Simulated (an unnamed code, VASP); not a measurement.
Two plane-wave programs on WSe2

```
Se W
1.0
     3.28549    0.00000    0.00000
    -1.64275    2.84532    0.00000
     0.00000    0.00000   24.23865
Se W
4 2
Direct
  0.33333 0.66667 0.18565
  0.33333 0.66667 0.32466
  0.55556 0.44444 0.45173
  0.55556 0.44444 0.59074
  0.66667 0.33333 0.25516
  0.22222 0.77778 0.52123
```

Alike in both runs: task single point; functional PBE; dispersion D3(BJ); k mesh 9 × 9 × 1; occupations gaussian, width 0.05 eV; no spin polarisation.

|  | VASP | unnamed code |
| --- | --- | --- |
| version | VASP 6.6.1 | unnamed code |
| potentials or method | VASP PAW PBE potentials, release 64 (Se, W_sv) | scalar-relativistic, plane waves, PAW |
| plane-wave cutoff (eV) | 520 | 420 |
| valence electrons in the cell | 52 | 92 |

|  | VASP | unnamed code | unnamed code less VASP |
| --- | --- | --- | --- |
| gap on the k mesh at the Fermi level (eV) | 1.36 | 1.36 | +0.005 |
| least direct gap on the mesh (eV) | 1.62 | 1.63 | +0.004 |
| rms of the force components (eV/Å) | 0.045 | 0.053 | +0.0081 |

VASP's potentials hold 52 valence electrons a cell and the unnamed code's 92, so a difference there can come from the potentials and not from the codes.

Neither program's run includes spin-orbit coupling.

Run times:

- unnamed code: 36 s of wall time on 2 threads of an Arm Neoverse N1, started by `dft run input.yaml --threads 2 --pin off --max-ram 6144MiB --backend cpu --events-out ev --progress --plain --runs-dir out`.

Each run was timed once on a host shared with other jobs, which can slow it. A run may also have computed things that aren't shown. The unnamed code was a development build.
